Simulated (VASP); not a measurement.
Set up this calculation in VASP 6.6.1, as the native input.

```yaml
Task: single point
Functional: PBEsol
Potentials_or_basis: VASP PAW PBE potentials, release 64 (Au)
Cutoff: 500 eV
k_mesh: 14 × 14 × 14
Occupations: gaussian, width 0.05 eV
Spin: no spin polarisation
Dipole_correction: no
Further_INCAR_settings: ALGO = Normal; EDIFF = 1e-06; NBANDS = 12
```

The structure of Au lies in POSCAR:

```
Au
1.0
    0.0000000000      2.0399988786      2.0399988786
    2.0399988786      0.0000000000      2.0399988786
    2.0399988786      2.0399988786      0.0000000000
Au
1
Direct
    0.0000000000      0.0000000000      0.0000000000
```

These files were run (other wordings do the same):

INCAR

```
SYSTEM = Au
  ALGO = Normal
  EDIFF = 1E-6
  ENCUT = 500
  GGA = PS
  GGA_COMPAT = .FALSE.
  ISIF = 2
  ISMEAR = 0
  LASPH = .TRUE.
  LCHARG = .FALSE.
  LREAL = .FALSE.
  LWAVE = .FALSE.
  NBANDS = 12
  NELM = 120
  PREC = Accurate
  SIGMA = 0.05
```

KPOINTS

```
k-points
0
G
  14 14 14
  0 0 0
```

Potentials or basis: VASP PAW PBE potentials, release 64 (Au).

Launch:

```sh
$ cat potpaw_PBE.64/Au/POTCAR > POTCAR
$ mpirun -np 1 vasp_std > vasp.out
```

Results of the run:

```yaml
Pressure: 0.1 GPa
Band_gap_on_the_k_mesh: zero (an odd number of electrons rules out a gap without spin polarisation)
```

Caveat: the PAW data sets were made with another functional, which shifts forces and pressure a little; spin-orbit coupling is left out, which moves the levels of the heavy elements.

It took 18 s on 1 thread of Intel Xeon 8481C, on a shared host, peak memory 0.15 GiB.
